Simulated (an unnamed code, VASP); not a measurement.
## C in VASP and in the unnamed code

Contents of INCAR:

```
PREC = Accurate
ENCUT = 600
EDIFF = 1E-6
ISMEAR = 0
SIGMA = 0.05
LREAL = F
LASPH = T
NELM = 120
ALGO = Normal
ISIF = 2
LWAVE = F
LCHARG = F
NBANDS = 31
GGA_COMPAT = F
```

KPOINTS

```
Automatic mesh
0
Gamma
  11 8 3
```

POSCAR

```
C
1.0
   -2.1172982845     -1.2224340470      0.0115975242
    1.3916690920      0.0000000000     -3.3373019260
    3.9015766192     -9.1682553526      3.3083081156
C
10
Direct
    0.7999254856      0.1665268191      0.0666766019
    0.2999254856      0.3665268191      0.2666766019
   -0.2000745144      0.5665268191      0.4666766019
    0.2999254856      0.7665268191      0.6666766019
   -0.2000745144      0.9665268191      0.8666766019
    0.3000745143      0.0334731809      0.9333233981
    0.3000745143      0.2334731809      0.1333233981
    0.8000745143      0.4334731809      0.3333233981
    0.3000745143      0.6334731809      0.5333233981
   -0.1999254857      0.8334731809      0.7333233981
```

Input for the unnamed code:

```yaml
crystal:
  lattice:
    - [-2.1172982845, -1.222434047, 0.0115975242]
    - [1.391669092, 0.0, -3.337301926]
    - [3.9015766192, -9.1682553526, 3.3083081156]
  atoms:
    - { symbol: C, position: [0.7999254856, 0.1665268191, 0.0666766019] }
    - { symbol: C, position: [0.2999254856, 0.3665268191, 0.2666766019] }
    - { symbol: C, position: [-0.2000745144, 0.5665268191, 0.4666766019] }
    - { symbol: C, position: [0.2999254856, 0.7665268191, 0.6666766019] }
    - { symbol: C, position: [-0.2000745144, 0.9665268191, 0.8666766019] }
    - { symbol: C, position: [0.3000745143, 0.0334731809, 0.9333233981] }
    - { symbol: C, position: [0.3000745143, 0.2334731809, 0.1333233981] }
    - { symbol: C, position: [0.8000745143, 0.4334731809, 0.3333233981] }
    - { symbol: C, position: [0.3000745143, 0.6334731809, 0.5333233981] }
    - { symbol: C, position: [-0.1999254857, 0.8334731809, 0.7333233981] }
basis:
  ecutwfc: 420
kpoints:
  mp_grid: { grid: [11, 8, 3] }
hamiltonian:
  xc: lda
scf:
  occupations: { method: gaussian, width: 0.05 }
output:
  forces: true
  stress: true
  eigenvalues: true
```

Alike in both runs: task single point; functional LDA; k mesh 11 × 8 × 3; occupations gaussian, width 0.05 eV; no spin polarisation.

|  | VASP | unnamed code |
| --- | --- | --- |
| version | VASP 6.6.1 | unnamed code |
| potentials or method | VASP PAW LDA potentials, release 64 (C) | scalar-relativistic, plane waves, PAW |
| plane-wave cutoff (eV) | 600 | 420 |
| valence electrons in the cell | 40 | 40 |

|  | VASP | unnamed code | unnamed code less VASP |
| --- | --- | --- | --- |
| gap on the k mesh at the Fermi level (eV) | none | none | - |
| pressure (GPa) | 4.9 | 4.6 | -0.28 |
| traceless stress, the component that is largest in VASP (GPa) | -17.21 | -17.31 | -0.098 |
| rms of the force components (eV/Å) | 0.898 | 0.911 | +0.0127 |

LDA's correlation is that of Perdew and Zunger in VASP and of Perdew and Wang (1992) in the unnamed code. Atom by atom the forces differ by 0.013 eV/Å (rms over components). A gap of «none» marks a metal or a gap that the smearing closes.

Time and hardware:

|  | VASP | unnamed code |
| --- | --- | --- |
| wall time | not given | 26 s |
| run on | 1 core | 2 threads |
| processor | virtual AMD Turin | Intel Xeon at 2.5 GHz (Skylake/Cascade Lake) |
| launch command | `mpirun -np 1 vasp_std > vasp.out` | `dft run input.yaml --threads 2 --pin off --max-ram 5120MiB --backend cpu --events-out ev --progress --plain --runs-dir out` |

Each time is that of a single run on a host shared with other jobs, which can slow it. A time includes anything else that the run computed. The unnamed code was a development build. These times show the scale of the cost.
